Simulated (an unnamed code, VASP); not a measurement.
**Li16ZrNb15HO48: VASP beside the unnamed code**

```
CELL_PARAMETERS angstrom
5.14800 2.97220 9.24200
-5.14800 2.97220 9.24200
0.00000 -5.94440 9.24200
ATOMIC_POSITIONS crystal
H 0.77233 0.98608 0.25329
O 0.84970 0.03576 0.20423
O 0.55110 0.18320 0.36509
O 0.68201 0.85965 0.55545
O 0.80329 0.11125 0.43414
O 0.62373 0.93512 0.29831
O 0.93594 0.79458 0.11066
O 0.05390 0.68188 0.36226
O 0.10918 0.93345 0.30447
O 0.68270 0.35251 0.05629
O 0.19487 0.84812 0.05671
O 0.79916 0.11097 0.93201
O 0.93154 0.29778 0.11065
O 0.93179 0.80399 0.61055
O 0.80385 0.60764 0.43384
O 0.05612 0.19363 0.85134
O 0.61128 0.43460 0.30246
O 0.85946 0.55370 0.68358
O 0.42865 0.30721 0.10637
O 0.35988 0.05073 0.68703
O 0.43493 0.80310 0.60652
O 0.30735 0.10866 0.43068
O 0.60990 0.93215 0.80492
O 0.68311 0.85927 0.05444
O 0.11325 0.93469 0.79288
O 0.42956 0.30549 0.60868
O 0.05388 0.18270 0.36106
O 0.30376 0.11036 0.93472
O 0.85948 0.05284 0.68371
O 0.55474 0.68126 0.86164
O 0.55274 0.68300 0.36226
O 0.11007 0.43300 0.30381
O 0.30568 0.60879 0.43053
O 0.36371 0.54799 0.18562
O 0.85736 0.55055 0.18449
O 0.36117 0.05279 0.18442
O 0.67888 0.35923 0.55505
O 0.43595 0.80319 0.11104
O 0.60982 0.43378 0.80302
O 0.18273 0.85751 0.55340
O 0.80344 0.60823 0.93398
O 0.11014 0.43657 0.80368
O 0.18363 0.35961 0.55172
O 0.55240 0.18312 0.86034
O 0.30475 0.61116 0.93182
O 0.18022 0.35773 0.05610
O 0.93256 0.30379 0.60791
O 0.05277 0.68214 0.86368
O 0.35728 0.55371 0.68483
Li 0.90044 0.88448 0.40437
Li 0.62852 0.15239 0.12603
Li 0.14032 0.14249 0.14295
Li 0.63704 0.14488 0.64219
Li 0.14436 0.64068 0.14347
Li 0.64333 0.64124 0.64126
Li 0.89027 0.38972 0.89255
Li 0.38702 0.39338 0.39702
Li 0.88825 0.89068 0.89085
Li 0.38871 0.89134 0.39242
Li 0.14168 0.64274 0.63711
Li 0.39400 0.88895 0.89530
Li 0.88836 0.39115 0.39413
Li 0.64241 0.64290 0.14194
Li 0.14190 0.14870 0.63547
Li 0.39049 0.38961 0.89425
Nb 0.74670 0.25286 0.25485
Nb 0.49810 0.00199 0.50559
Nb 0.75372 0.74687 0.25137
Nb 0.00035 0.00141 0.50300
Nb 0.25135 0.75578 0.24559
Nb 0.74977 0.75092 0.75290
Nb 0.00142 0.50130 0.50224
Nb 0.50101 0.50036 0.00327
Nb 0.74977 0.25363 0.74924
Nb 0.24825 0.25217 0.25226
Nb 0.00045 0.50162 0.00041
Nb 0.24584 0.25182 0.75645
Nb 0.49656 0.50246 0.50155
Nb 0.50113 0.00135 0.00258
Nb 0.25554 0.74724 0.74888
Zr 0.01156 0.99667 0.98639
```

Alike in both runs: functional PBE; k mesh 1 × 1 × 1; no spin polarisation.

The unnamed code relaxed the structure, and its values are those at the end. VASP's run is a single point on that final structure, the one shown.

```csv
,VASP,unnamed code
version,VASP 6.6.1,unnamed code
potentials or method,"VASP PAW PBE potentials, release 64 (H, O, Li_sv, Nb_sv, Zr_sv)","scalar-relativistic, plane waves, PAW"
plane-wave cutoff (eV),650,420
occupations,"gaussian, width 0.01 eV",fixed
valence electrons in the cell,544,544
```

|  | VASP | unnamed code | unnamed code less VASP |
| --- | --- | --- | --- |
| gap on the k mesh at the Fermi level (eV) | 3.65 | 3.66 | +0.011 |
| least direct gap on the mesh (eV) | 3.65 | 3.66 | +0.011 |
| rms of the force components (eV/Å) | 0.013 | 0.001 | -0.0119 |

How long it took:

|  | VASP | unnamed code |
| --- | --- | --- |
| wall time | not given | 102 s |
| run on | 1 core | 8 threads |
| processor | Intel Xeon 8259CL | Arm Neoverse V1 |
| launch command | `mpirun -np 1 vasp_gam > vasp.out` | `dft run input.yaml --threads 8 --pin off --max-ram 18432MiB --backend cpu --events-out ev --progress --plain --runs-dir out` |

Each run was timed once on a host shared with other jobs, which can slow it. The unnamed code's time covers its whole relaxation, of 15 steps. The unnamed code was a development build. These times show the scale of the cost.
